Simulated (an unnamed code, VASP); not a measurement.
## Two plane-wave programs on Re

Contents of INCAR:

```
SYSTEM = Re
PREC = Accurate
ENCUT = 600
EDIFF = 1E-6
ISMEAR = -1
SIGMA = 0.1
LREAL = .False.
LASPH = .True.
NELM = 120
ALGO = Normal
ISIF = 2
LWAVE = .False.
LCHARG = .True.
GGA = CA
LELF = .True.
LVHAR = .True.
NBANDS = 14
GGA_COMPAT = .False.
```

Contents of KPOINTS:

```
Automatic mesh
0
Gamma
  8 8 5
  0 0 0
```

Contents of POSCAR:

```
Re
1.0
    2.7391880258      0.0000000000      0.0000000000
   -1.3695940129      2.3722064161      0.0000000000
    0.0000000000      0.0000000000      4.4118668232
Re
2
Direct
    0.3333333333      0.6666666667      0.2500000000
    0.6666666667      0.3333333333      0.7500000000
```

Input for the unnamed code:

```yaml
crystal:
  lattice:
    - [2.7391880258, 0.0, 0.0]
    - [-1.3695940129, 2.3722064161, 0.0]
    - [0.0, 0.0, 4.4118668232]
  atoms:
    - { symbol: Re, position: [0.3333333333, 0.6666666667, 0.25] }
    - { symbol: Re, position: [0.6666666667, 0.3333333333, 0.75] }
hamiltonian:
  xc: lda
  pseudopotentials:
    kind: paw
    paw:
      Re: "pseudopotentials/Re.paw"
basis:
  ecutwfc: 420
  fft_grid_basis: typed
kpoints:
  mp_grid: { grid: [8, 8, 5], shift: [0, 0, 0] }
magnetization:
  spin_polarized: false
scf:
  occupations: { method: fermi_dirac, width: 0.1 }
  lower_state_search: "off"
output:
  stress: true
```

Alike in both runs: task single point; functional LDA; k mesh 8 × 8 × 5; occupations fermi-dirac, width 0.1 eV; no spin polarisation.

|  | VASP | unnamed code |
| --- | --- | --- |
| version | VASP 6.6.1 | unnamed code |
| potentials or method | VASP PAW LDA potentials, release 64 (Re), cutoff 600 eV | plane waves (420 eV) with PAW, scalar-relativistic |
| valence electrons in the cell | 14 | 30 |

```csv
,VASP,unnamed code,unnamed code less VASP
pressure (GPa),1.8,0.1,-1.65
"traceless stress, the component that is largest in VASP (GPa)",0.35,0.45,+0.102
```

LDA's correlation is that of Perdew and Zunger in VASP and of Perdew and Wang (1992) in the unnamed code. VASP's potentials hold 14 valence electrons a cell and the unnamed code's 30, so a difference there can come from the potentials and not from the codes.

Neither program's run includes spin-orbit coupling.

Run times:

- unnamed code: 0.4 s of wall time on 2 threads of an Intel Xeon 6975P-C (Granite Rapids), started by `dft run input.yaml --threads 2 --pin off --max-ram 5120MiB --backend cpu --events-out ev --progress --plain --runs-dir out`.

Each time is that of a single run on a shared host, so it is rough. A run may also have computed things that aren't shown. The unnamed code was a development build. These times show the scale of the cost.
